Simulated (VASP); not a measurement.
Wanted: the native input for a VASP 6.6.1 run.

| Quantity | Value |
| --- | --- |
| Task | single point |
| Functional | PBE |
| Potentials or basis | VASP PAW PBE potentials, release 64 (Er, Sb, Rh_pv) |
| Cutoff | 520 eV |
| k mesh | 4 × 4 × 4 |
| Occupations | gaussian, width 0.1 eV |
| Spin | no spin polarisation |
| Dipole correction | no |
| Further INCAR settings | ALGO = Normal; EDIFF = 1e-07; NBANDS = 44 |

The structure of ErSbRh3 lies in POSCAR:

```
ErSbRh3
1.0
    4.4705927400      0.0000000000      0.0000000000
    0.0000000000      4.4705927400      0.0000000000
    0.0000000000      0.0000000000      4.4705927400
Er Sb Rh
1 1 3
Direct
    0.0000000000      0.0000000000      0.0000000000
    0.5000000000      0.5000000000      0.5000000000
    0.5000000000      0.0000000000      0.0000000000
    0.0000000000      0.5000000000      0.0000000000
    0.0000000000      0.0000000000      0.5000000000
```

The input as run:

INCAR

```
SYSTEM = ErSbRh3
ALGO = Normal ; EDIFF = 1E-7
ENCUT = 520 ; GGA = PE
ISIF = 2 ; ISMEAR = 0
LASPH = .True. ; LCHARG = .False.
LREAL = .False. ; LWAVE = .False.
NBANDS = 44 ; NELM = 100
PREC = Accurate ; SIGMA = 0.1
```

KPOINTS

```
k-points
0
Gamma
  4 4 4
  0 0 0
```

Potentials or basis: VASP PAW PBE potentials, release 64 (Er, Sb, Rh_pv).

Command:

```console
$ cat potpaw_PBE.64/Er/POTCAR potpaw_PBE.64/Sb/POTCAR potpaw_PBE.64/Rh_pv/POTCAR > POTCAR
$ mpirun -np 1 vasp_std > vasp.out
```

It gave:

```
Pressure               : 29.3 GPa
Band gap on the k mesh : zero (band 36 reaches 8.59 eV, above the bottom of band 37 at 7.92 eV)
```

Caveat: spin-orbit coupling is left out, which moves the levels of the heavy elements; without U or exact exchange the f levels are misplaced, which can close gaps and shift moments and volumes.

Run time: 2.3 min on 1 thread of Intel(R) Xeon(R) Platinum 8488C (Sapphire Rapids), on a shared host, peak memory 0.23 GiB.
